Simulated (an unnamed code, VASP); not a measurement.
**One calculation of CuSn3, two programs**

INCAR

```
SYSTEM = CuSn3
PREC = Accurate
ENCUT = 520
EDIFF = 1E-6
ISMEAR = -1
SIGMA = 0.05
LREAL = .False.
LASPH = .True.
NELM = 60
ALGO = Fast
ISIF = 2
LWAVE = .False.
LCHARG = .False.
NBANDS = 34
```

Contents of KPOINTS:

```
regular mesh
0
Gamma
  8 8 8
  0 0 0
```

POSCAR

```
CuSn3
1.0
   -2.2547372270      2.2547372270      4.9029612579
    2.2547372270     -2.2547372270      4.9029612579
    2.2547372270      2.2547372270     -4.9029612579
Sn Cu
3 1
Direct
    0.5000000000      0.5000000000      0.0000000000
    0.2500000000      0.7500000000      0.5000000000
    0.7500000000      0.2500000000      0.5000000000
    0.0000000000      0.0000000000      0.0000000000
```

File input.yaml:

```yaml
crystal:
  lattice:
    - [-2.254737227, 2.254737227, 4.9029612579]
    - [2.254737227, -2.254737227, 4.9029612579]
    - [2.254737227, 2.254737227, -4.9029612579]
  atoms:
    - { symbol: Sn, position: [0.5, 0.5, 0.0] }
    - { symbol: Sn, position: [0.25, 0.75, 0.5] }
    - { symbol: Sn, position: [0.75, 0.25, 0.5] }
    - { symbol: Cu, position: [0.0, 0.0, 0.0] }
kpoints:
  mp_grid: { grid: [8, 8, 8] }
scf:
  occupations: { method: fermi_dirac, width: 0.05 }
hamiltonian:
  xc: lda
  pseudopotentials: { kind: all_electron, lapw: { basis_error: 0.002 } }
output:
  forces: true
  stress: true
  eigenvalues: true
```

Change from the starting cell: volume scaled by 1.02.

Alike in both runs: task single point; functional LDA; k mesh 8 × 8 × 8; occupations fermi-dirac, width 0.05 eV; no spin polarisation.

|  | VASP | unnamed code |
| --- | --- | --- |
| version | VASP 6.6.1 | unnamed code |
| potentials or method | VASP PAW LDA potentials, release 64 (Sn_d, Cu), cutoff 520 eV | all-electron LAPW, scalar-relativistic |

```tsv
	VASP	unnamed code	unnamed code less VASP
gap on the k mesh at the Fermi level (eV)	none	none	-
pressure (GPa)	-6.4	-6.4	-0.02
traceless stress, the component that is largest in VASP (GPa)	-0.13	-0.14	-0.011
```

LDA's correlation is that of Perdew and Zunger in VASP and of Perdew and Wang (1992) in the unnamed code. A gap of «none» marks a metal or a gap that the smearing closes. The unnamed code ran all-electron here, and VASP with PAW potentials.

Time and hardware:

|  | VASP | unnamed code |
| --- | --- | --- |
| wall time | not given | 26 s |
| run on | 1 core | 2 threads |
| processor | Intel Xeon Platinum 8559C (Emerald Rapids) | Arm Neoverse V2 |
| launch command | `mpirun -np 1 vasp_std > vasp.out` | `dft run input.yaml --threads 2 --pin off --max-ram 8192MiB --backend cpu --events-out ev --progress --plain --runs-dir out` |

Each run was timed once on a host shared with other jobs, which can slow it. A run may also have computed things that aren't shown. The unnamed code was a development build. These times show the scale of the cost.
